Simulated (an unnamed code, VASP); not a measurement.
HgTe in VASP and in the unnamed code

File POSCAR:

```
HgTe
1.0
    4.6424429264      0.0059962511     -0.0007900577
   -2.3160285574      3.9718876761     -0.0128835687
   -0.0017688822     -0.0343290411     10.3483959056
Hg Te
3 3
Direct
    0.2920638526      0.2804832855     -0.0052256170
   -0.0067127915      0.6882725867      0.6532619996
    0.7269363640     -0.0221242107      0.3383654017
    0.4869528383      0.4755015998      0.4779970441
   -0.0017552248      0.5183156589      0.1756623985
    0.4991542618     -0.0173562254      0.8372897504
```

File INCAR.step1:

```
ALGO     = Normal         # electronic algorithm
EDIFF    = 1E-4           # SCF threshold, eV
ENCUT    = 520            # plane-wave cutoff, eV
GGA      = PE             # functional
ISMEAR   = 0              # smearing method
LASPH    = T              # aspherical terms in the spheres
LCHARG   = F              # write CHGCAR
LREAL    = F              # projectors in reciprocal space
LWAVE    = T              # write WAVECAR
NBANDS   = 36             # bands
NELM     = 80             # most SCF steps
PREC     = Accurate       # precision mode
SIGMA    = 0.02           # smearing width, eV
```

Contents of INCAR.step2:

```
ALGO     = Normal         # electronic algorithm
EDIFF    = 1E-6           # SCF threshold, eV
ENCUT    = 520            # plane-wave cutoff, eV
ISIF     = 2              # what is computed and relaxed
ISMEAR   = 0              # smearing method
ISTART   = 1            
LASPH    = T              # aspherical terms in the spheres
LCHARG   = T              # write CHGCAR
LELF     = T              # ELF
LMIXTAU  = T            
LREAL    = F              # projectors in reciprocal space
LVHAR    = T            
LWAVE    = F              # write WAVECAR
METAGGA  = R2SCAN         # meta-GGA
NBANDS   = 36             # bands
NELM     = 80             # most SCF steps
PREC     = Accurate       # precision mode
SIGMA    = 0.02           # smearing width, eV
```

Contents of KPOINTS:

```
k-points
0
Gamma
  4 4 2
```

Input for the unnamed code:

```yaml
crystal:
  lattice:
    - [4.6424429264, 0.0059962511, -0.0007900577]
    - [-2.3160285574, 3.9718876761, -0.0128835687]
    - [-0.0017688822, -0.0343290411, 10.3483959056]
  atoms:
    - { symbol: Hg, position: [0.2920638526, 0.2804832855, -0.005225617] }
    - { symbol: Hg, position: [-0.0067127915, 0.6882725867, 0.6532619996] }
    - { symbol: Hg, position: [0.726936364, -0.0221242107, 0.3383654017] }
    - { symbol: Te, position: [0.4869528383, 0.4755015998, 0.4779970441] }
    - { symbol: Te, position: [-0.0017552248, 0.5183156589, 0.1756623985] }
    - { symbol: Te, position: [0.4991542618, -0.0173562254, 0.8372897504] }
basis:
  ecutwfc: 500
kpoints:
  mp_grid: { grid: [4, 4, 2] }
hamiltonian:
  xc: r2scan
scf:
  occupations: { method: gaussian, width: 0.02 }
output:
  forces: true
  stress: true
  eigenvalues: true
```

Change from the starting cell: kmesh displaced: [4, 4, 2] Gamma-centred.

Alike in both runs: task single point; functional r2SCAN; k mesh 4 × 4 × 2; occupations gaussian, width 0.02 eV; no spin polarisation.

|  | VASP | unnamed code |
| --- | --- | --- |
| version | VASP 6.6.1 | unnamed code |
| potentials or method | VASP PAW PBE potentials, release 64 (Hg, Te), cutoff 520 eV | scalar-relativistic, plane waves, PAW |
| valence electrons in the cell | 54 | 108 |

The unnamed code gave:

```
gap on the k mesh at the Fermi level (eV)                     : 0.61
least direct gap on the mesh (eV)                             : 1.24
pressure (GPa)                                                : 2.2
traceless stress, the component that is largest in VASP (GPa) : -2.32
rms of the force components (eV/Å)                            : 0.992
```

**Question.** What did VASP give for the same quantities?

**Answer.** gap on the k mesh at the Fermi level (eV): 0.59; least direct gap on the mesh (eV): 1.21; pressure (GPa): 2.4; traceless stress, the component that is largest in VASP (GPa): -2.34; rms of the force components (eV/Å): 1.007.

VASP's potentials were made for PBE, not for r2SCAN. Atom by atom the forces differ by 0.022 eV/Å (rms over components). VASP's potentials hold 54 valence electrons a cell and the unnamed code's 108, so a difference there can come from the potentials and not from the codes.

Spin-orbit coupling is off throughout.

Run times:

- unnamed code: 30 s of wall time on 1 thread of a virtual AMD Turin (Zen 5), started by `dft run input.yaml --threads 1 --pin off --max-ram 2560MiB --backend cpu --events-out ev --progress --plain --runs-dir out`.

Each time is that of a single run on a shared host, so it is rough. A run may also have computed things that aren't shown. The unnamed code was a development build.
